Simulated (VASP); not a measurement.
# Rb2YMg2 in VASP: single point with PBEsol

Aim: the single point of Rb2YMg2 with PBEsol.

All numbers are computed with VASP 6.6.1; they aren't measurements. Logs are shortened: lines on timing, memory, paths and dates and some standing lists are left out, and cuts for length are marked.

## 1. The cell of the first run

The typed cell holds 5 atoms: a = 5.069 Å, b = 5.069 Å, c = 8.200 Å, α = 90.00°, β = 90.00°, γ = 60.00°.

## 2. Single point, PBEsol

The input, POSCAR:

```
Rb2YMg2
1.0
    2.5344810000      4.3898460000      0.0000000000
   -2.5344810000      4.3898460000      0.0000000000
    0.0000000000      0.0000000000      8.2004590000
Y Rb Mg
1 2 2
Direct
    0.0000000000      0.0000000000      0.0000000000
    0.6667000000      0.6666000000      0.2411900000
    0.3333000000      0.3334000000      0.7588100000
    0.6667000000      0.6666000000      0.6308000000
    0.3333000000      0.3334000000      0.3692000000
```

The input, INCAR.step1:

```
SYSTEM = Rb2YMg2
  ALGO = Normal
  EDIFF = 1E-6
  ENCUT = 520
  GGA = PS
  ISIF = 2
  ISMEAR = -1
  LASPH = .TRUE.
  LCHARG = .TRUE.
  LMAXMIX = 4
  LREAL = .FALSE.
  LWAVE = .FALSE.
  NBANDS = 24
  NELM = 80
  PREC = Accurate
  SIGMA = 0.1
```

The input, KPOINTS.step1:

```
k-points
0
G
  8 8 4
  0 0 0
```

The input, INCAR.step2:

```
SYSTEM = Rb2YMg2
  ALGO = Normal
  EDIFF = 1E-6
  ENCUT = 520
  GGA = PS
  ICHARG = 11
  ISIF = 2
  ISMEAR = -5
  LASPH = .TRUE.
  LCHARG = .FALSE.
  LMAXMIX = 4
  LORBIT = 11
  LREAL = .FALSE.
  LWAVE = .FALSE.
  NBANDS = 24
  NEDOS = 1001
  NELM = 80
  PREC = Accurate
  SIGMA = 0.1
```

The input, KPOINTS.step2:

```
k-points
0
G
  12 12 6
  0 0 0
```

Potentials or basis: VASP PAW PBE potentials, release 64 (Y_sv, Rb_sv, Mg).

Run with:

```sh
$ cat potpaw_PBE.64/Y_sv/POTCAR potpaw_PBE.64/Rb_sv/POTCAR potpaw_PBE.64/Mg/POTCAR > POTCAR
$ cp INCAR.step1 INCAR
$ cp KPOINTS.step1 KPOINTS
$ mpirun -np 1 vasp_std > vasp.out
$ cp INCAR.step2 INCAR
$ cp KPOINTS.step2 KPOINTS
$ mpirun -np 1 vasp_std > vasp.out
```

OUTCAR:

```text
SYSTEM = Rb2YMg2
   EDIFF = 1E-6
   ENCUT = 520
   GGA = PS
   ICHARG = 11
   ISIF = 2
   ISMEAR = -5
   LASPH = .TRUE.
   LORBIT = 11
   LREAL = .FALSE.
   NELM = 80
   PREC = Accurate

 ion  position               nearest neighbor table
   1  0.000  0.000  0.000-   2 3.53   3 3.53   3 3.53   2 3.53   2 3.53   3 3.53
   2  0.667  0.667  0.241-   5 3.11   5 3.11   5 3.11   4 3.19   1 3.53   1 3.53   1 3.53   3 4.92
                             3 4.92   3 4.92   3 5.16   3 5.16   3 5.16
   3  0.333  0.333  0.759-   4 3.11   4 3.11   4 3.11   5 3.19   1 3.53   1 3.53   1 3.53   2 4.92
                             2 4.92   2 4.92   2 5.16   2 5.16   2 5.16
   4  0.667  0.667  0.631-   3 3.11   3 3.11   3 3.11   2 3.19   5 3.63   5 3.63   5 3.63
   5  0.333  0.333  0.369-   2 3.11   2 3.11   2 3.11   3 3.19   4 3.63   4 3.63   4 3.63

  LATTYP: Found a hexagonal cell.
 ALAT       =     5.0689586547
 C/A-ratio  =     1.6177798161

  Lattice vectors:

 A1 = (   2.5344810000,  -4.3898460000,   0.0000000000)
 A2 = (   2.5344810000,   4.3898460000,   0.0000000000)
 A3 = (   0.0000000000,   0.0000000000,   8.2004590000)

Analysis of symmetry for initial positions (statically):
=====================================================================
 Subroutine PRICEL returns:
 Original cell was already a primitive cell.

 Routine SETGRP: Setting up the symmetry group for a
 hexagonal supercell.

 Subroutine GETGRP returns: Found  4 space group operations
 (whereof  4 operations were pure point group operations)
 out of a pool of 24 trial point group operations.

The static configuration has the point symmetry C_2h.

Analysis of symmetry for dynamics (positions and initial velocities):
=====================================================================
 Subroutine PRICEL returns:
 Original cell was already a primitive cell.

 Routine SETGRP: Setting up the symmetry group for a
 hexagonal supercell.

 Subroutine GETGRP returns: Found  4 space group operations
 (whereof  4 operations were pure point group operations)
 out of a pool of 24 trial point group operations.

The dynamic configuration has the point symmetry C_2h.

 Subroutine INISYM returns: Found  4 space group operations
 (whereof  4 operations are pure point group operations),
 and found     1 'primitive' translations

----------------------------------------------------------------------------------------

                                     Primitive cell

  volume of cell :     182.4763

  direct lattice vectors                    reciprocal lattice vectors
     2.534481000  4.389846000  0.000000000     0.197279048  0.113899212  0.000000000
    -2.534481000  4.389846000  0.000000000    -0.197279048  0.113899212  0.000000000
     0.000000000  0.000000000  8.200459000     0.000000000  0.000000000  0.121944394

  length of vectors
     5.068958655  5.068958655  8.200459000     0.227798274  0.227798274  0.121944394

  position of ions in fractional coordinates (direct lattice)
     0.000000000  0.000000000  0.000000000
     0.666700000  0.666600000  0.241190000
     0.333300000  0.333400000  0.758810000
     0.666700000  0.666600000  0.630800000
     0.333300000  0.333400000  0.369200000

  ion indices of the primitive-cell ions
   primitive index   ion index
                 1           1
                 2           2
                 3           3
                 4           4
                 5           5

----------------------------------------------------------------------------------------

 KPOINTS: k-points

Automatic generation of k-mesh.
 Grid dimensions read from file:
 generate k-points for:   12   12    6

 Generating k-lattice:

  Cartesian coordinates                     Fractional coordinates (reciprocal lattice)
     0.016439921  0.009491601  0.000000000     0.083333333 -0.000000000  0.000000000
    -0.016439921  0.009491601  0.000000000    -0.000000000  0.083333333  0.000000000
     0.000000000  0.000000000  0.020324066     0.000000000  0.000000000  0.166666667

  Length of vectors
     0.018983189  0.018983189  0.020324066

  Shift w.r.t. Gamma in fractional coordinates (k-lattice)
     0.000000000  0.000000000  0.000000000

 TETIRR: Found   2590 inequivalent tetrahedra from     5184

 Subroutine IBZKPT returns following result:
 ===========================================

 Found    242 irreducible k-points:

 Following reciprocal coordinates:
            Coordinates               Weight
  0.000000  0.000000  0.000000      1.000000
  0.083333  0.000000  0.000000      4.000000
  0.000000  0.083333  0.000000      2.000000
  0.166667  0.000000  0.000000      4.000000
  0.000000  0.166667  0.000000      2.000000
  0.250000  0.000000  0.000000      4.000000
[... 16 lines left out ...]
  0.333333  0.416667  0.000000      4.000000
 -0.083333  0.333333  0.000000      4.000000
 [... further k-points ...]
   k-points           NKPTS =    242   k-points in BZ     NKDIM =    242   number of bands    NBANDS=     24
   number of dos      NEDOS =   1001   number of ions     NIONS =      5
   total plane-waves  NPLWV = 102400
   dimension x,y,z NGX =    40 NGY =   40 NGZ =   64
   dimension x,y,z NGXF=    80 NGYF=   80 NGZF=  128
   ions per type =               1   2   2
   NGX,Y,Z   is equivalent  to a cutoff of  13.12, 13.12, 12.97 a.u.
   NGXF,Y,Z  is equivalent  to a cutoff of  26.24, 26.24, 25.95 a.u.
 SYSTEM =  Rb2YMg2
   PREC   = accura    normal or accurate (medium, high low for compatibility)
   ISTART =      0    job   : 0-new  1-cont  2-samecut
   ICHARG =     11    charge: 1-file 2-atom 10-const
   ISPIN  =      1    spin polarized calculation?
   LNONCOLLINEAR =      F non collinear calculations
   LSORBIT =      F    spin-orbit coupling
   LASPH  =      T    aspherical Exc in radial PAW
   ENCUT  =  520.0 eV  38.22 Ry    6.18 a.u.   9.42  9.42 15.25*2*pi/ulx,y,z
   NELM   =     80;   NELMIN=  2; NELMDL=  0     # of ELM steps
   EDIFF  = 0.1E-05   stopping-criterion for ELM
   LREAL  =      F    real-space projection
[... 7 lines left out ...]
   TEBEG  =    0.0;   TEEND  =   0.0 temperature during run
   PSTRESS=    0.0 pullay stress
   NELECT =      33.0000    total number of electrons
   NUPDOWN=      -1.0000    fix difference up-down
   EMIN   =  10.00;   EMAX   =-10.00  energy-range for DOS
   EFERMI =   0.00;   METHOD = LEGACY
   ISMEAR =    -5;   SIGMA  =   0.10  broadening in eV -4-tet -1-fermi 0-gaus
   EFERMI_NEDOS =   21; number of points for ismear=-14 and -15
   IALGO  =     38    algorithm
   IMIX   =      4    mixing-type and parameters
     AMIX     =   0.40;   BMIX     =  1.00
     AMIX_MAG =   1.60;   BMIX_MAG =  1.00
  volume/ion in A,a.u.               =      36.50       246.28
  Fermi-wavevector in a.u.,A,eV,Ry     =   0.925786  1.749482 11.661280  0.857080
  Thomas-Fermi vector in A             =   2.051678
   LORBIT       =     11    0 simple, 1 ext, 2 COOP (PROOUT), +10 PAW based schemes
   GGA     = PS    functional components
   LHFCALC =     F    Hartree Fock is set to
   AEXX    =    0.0000 exact exchange contribution
   IVDW    =     0    specifies the selected vdW correction
   LEPSILON=     F    determine dielectric tensor
   LRPA    =     F    only Hartree local field effects (RPA)
 non-spin polarized calculation
 Fermi weights with tetrahedron method with Bloechl corrections
  energy-cutoff  :      520.00
  volume of cell :      182.48
 maximum number of plane-waves:      4943
 NGX is ok and might be reduce to    40

 number of electron      33.0000000 magnetization

 Free energy of the ion-electron system (eV)
  ---------------------------------------------------
  ext. energy  EPLUGINS =         0.00000000
  ---------------------------------------------------
  free energy    TOTEN  =        -6.87935348 eV

  energy without entropy =       -6.87935348  energy(sigma->0) =       -6.87935348

 E-fermi :   1.7305     XC(G=0):  -8.0389

 val. band max:        1.7452930121   @ k =   0.1667  -0.3333   0.1667
 cond. band min:       1.6897567760   @ k =  -0.3333   0.3333   0.0000
 fundamental gap:     -0.0555362361
 Fermi energy:         1.7305357038

 k-point     1 :       0.0000    0.0000    0.0000
  band No.  band energies     occupation
      1     -42.4976      2.00000
      2     -26.1895      2.00000
      3     -26.1861      2.00000
      4     -22.4567      2.00000
      5     -22.4567      2.00000
      6     -22.4336      2.00000
[... 16 lines left out ...]
     23       4.2565      0.00000
     24       4.2573      0.00000

 k-point     2 :       0.0833    0.0000    0.0000
  band No.  band energies     occupation
      1     -42.4976      2.00000
      2     -26.1894      2.00000
      3     -26.1858      2.00000
      4     -22.4570      2.00000
      5     -22.4569      2.00000
      6     -22.4338      2.00000
[... 16 lines left out ...]
     23       3.8797      0.00000
     24       4.2134      0.00000

 k-point     3 :       0.0000    0.0833    0.0000
  band No.  band energies     occupation
      1     -42.4976      2.00000
      2     -26.1894      2.00000
      3     -26.1858      2.00000
      4     -22.4570      2.00000
      5     -22.4569      2.00000
      6     -22.4338      2.00000
[... 16 lines left out ...]
     23       3.8799      0.00000
     24       4.2129      0.00000

 k-point     4 :       0.1667    0.0000    0.0000
  band No.  band energies     occupation
      1     -42.4975      2.00000
      2     -26.1889      2.00000
      3     -26.1851      2.00000
      4     -22.4579      2.00000
      5     -22.4574      2.00000
      6     -22.4345      2.00000
[... 16 lines left out ...]
     23       3.5189      0.00000
     24       4.1634      0.00000

 k-point     5 :       0.0000    0.1667    0.0000
  band No.  band energies     occupation
      1     -42.4975      2.00000
      2     -26.1889      2.00000
      3     -26.1851      2.00000
      4     -22.4579      2.00000
      5     -22.4574      2.00000
      6     -22.4345      2.00000
[... 16 lines left out ...]
     23       3.5190      0.00000
     24       4.1630      0.00000

 k-point     6 :       0.2500    0.0000    0.0000
  band No.  band energies     occupation
      1     -42.4975      2.00000
      2     -26.1882      2.00000
      3     -26.1841      2.00000
      4     -22.4591      2.00000
      5     -22.4580      2.00000
      6     -22.4355      2.00000
[... 16 lines left out ...]
     23       3.4462      0.00000
     24       4.2497      0.00000
[... 379 lines left out ...]
 k-point    21 :      -0.0833    0.2500    0.0000
  band No.  band energies     occupation
      1     -42.4974      2.00000
      2     -26.1876      2.00000
      3     -26.1836      2.00000
      4     -22.4598      2.00000
      5     -22.4585      2.00000
      6     -22.4361      2.00000
[... 16 lines left out ...]
     23       3.3658      0.00000
     24       4.2615      0.00000

 k-point    22 :       0.4167    0.0833    0.0000
  band No.  band energies     occupation
      1     -42.4974      2.00000
      2     -26.1869      2.00000
      3     -26.1829      2.00000
      4     -22.4608      2.00000
      5     -22.4591      2.00000
      6     -22.4369      2.00000
[... 16 lines left out ...]
     23       3.1025      0.00000
     24       4.3265      0.00000

 k-point    23 :       0.3333    0.4167    0.0000
  band No.  band energies     occupation
      1     -42.4974      2.00000
      2     -26.1869      2.00000
      3     -26.1829      2.00000
      4     -22.4608      2.00000
      5     -22.4591      2.00000
      6     -22.4369      2.00000
[... 16 lines left out ...]
     23       3.1024      0.00000
     24       4.3370      0.00000

 k-point    24 :      -0.0833    0.3333    0.0000
  band No.  band energies     occupation
      1     -42.4974      2.00000
      2     -26.1869      2.00000
      3     -26.1828      2.00000
      4     -22.4608      2.00000
      5     -22.4591      2.00000
      6     -22.4369      2.00000
[... 16 lines left out ...]
     23       3.1024      0.00000
     24       4.3302      0.00000

 [... further k-points ...]
[... 5 lines left out ...]
  --------------------------------------------------------------------------------------
  -------------------------------------------------------------------------------------
  Total        4.2606298      4.2754435      3.7914624      0.0128355     -0.0050377      0.0087255
  in kB       37.4091555     37.5392221     33.2897750      0.1126982     -0.0442318      0.0766116
  external PRESSURE =      36.0793842 kB  Pullay stress =       0.0000000 kB

 VOLUME and BASIS-vectors are now :
 -----------------------------------------------------------------------------
  energy-cutoff  :      520.00
  volume of cell :      182.48
      direct lattice vectors                 reciprocal lattice vectors
     2.534481000  4.389846000  0.000000000     0.197279048  0.113899212  0.000000000
    -2.534481000  4.389846000  0.000000000    -0.197279048  0.113899212  0.000000000
     0.000000000  0.000000000  8.200459000     0.000000000  0.000000000  0.121944394

 POSITION                                       TOTAL-FORCE (eV/Angst)
 -----------------------------------------------------------------------------------
      0.00000      0.00000      0.00000         0.000000     -0.000000      0.000000
      0.00025      5.85298      1.97787        -0.001520      0.000878     -0.675645
     -0.00025      2.92671      6.22259         0.001520     -0.000878      0.675645
      0.00025      5.85298      5.17285        -0.001441      0.000832      0.048078
     -0.00025      2.92671      3.02761         0.001441     -0.000832     -0.048078
 -----------------------------------------------------------------------------------
    total drift:                               -0.000000      0.000000     -0.000000

  FREE ENERGIE OF THE ION-ELECTRON SYSTEM (eV)
  ---------------------------------------------------
  free  energy   TOTEN  =        -6.8793534775 eV

  energy  without entropy=       -6.8793534775  energy(sigma->0) =       -6.87935348

 total charge

# of ion       s       p       d       f       tot
--------------------------------------------------
    1        2.347   6.006   0.785   0.003   9.142
    2        1.977   5.294   0.093   0.000   7.365
    3        1.977   5.294   0.093   0.000   7.365
    4        0.297   0.066   0.005   0.000   0.367
    5        0.297   0.066   0.005   0.000   0.367
--------------------------------------------------
tot          6.894  16.726   0.981   0.003  24.605
```

Wall time 19 min (1 thread of Intel Xeon 6975P-C, shared host); peak memory 1.2 GiB.

What came out:

| Item | Value |
| --- | --- |
| Valence electrons inside the program's atomic spheres | Y 9.14; Rb 7.37; Mg 0.37 |

Levels at points of the mesh, in eV from the Fermi level:
```csv
k point,band 12,band 13,band 14,band 15,band 16,band 17,band 18,band 19,band 20,band 21
"(0.00, 0.00, 0.00)",-12.10,-4.27,-2.05,-1.41,0.13,0.17,0.17,0.42,0.42,1.73
"(0.50, 0.00, 0.00)",-12.15,-2.48,-1.84,-1.25,-0.69,0.27,0.39,0.83,0.90,1.25
"(0.00, 0.50, 0.00)",-12.15,-2.48,-1.84,-1.25,-0.69,0.27,0.39,0.83,0.90,1.25
"(0.00, 0.00, 0.50)",-12.16,-3.72,-3.29,-0.42,0.12,0.12,0.12,0.54,0.54,1.40
"(0.50, 0.00, 0.50)",-12.15,-2.39,-1.54,-1.23,-1.12,-0.42,0.74,0.82,0.93,0.98
"(0.00, 0.50, 0.50)",-12.15,-2.39,-1.54,-1.23,-1.12,-0.42,0.74,0.82,0.93,0.98
```

Caveat: the PAW data sets were made with another functional, which shifts forces and pressure a little.
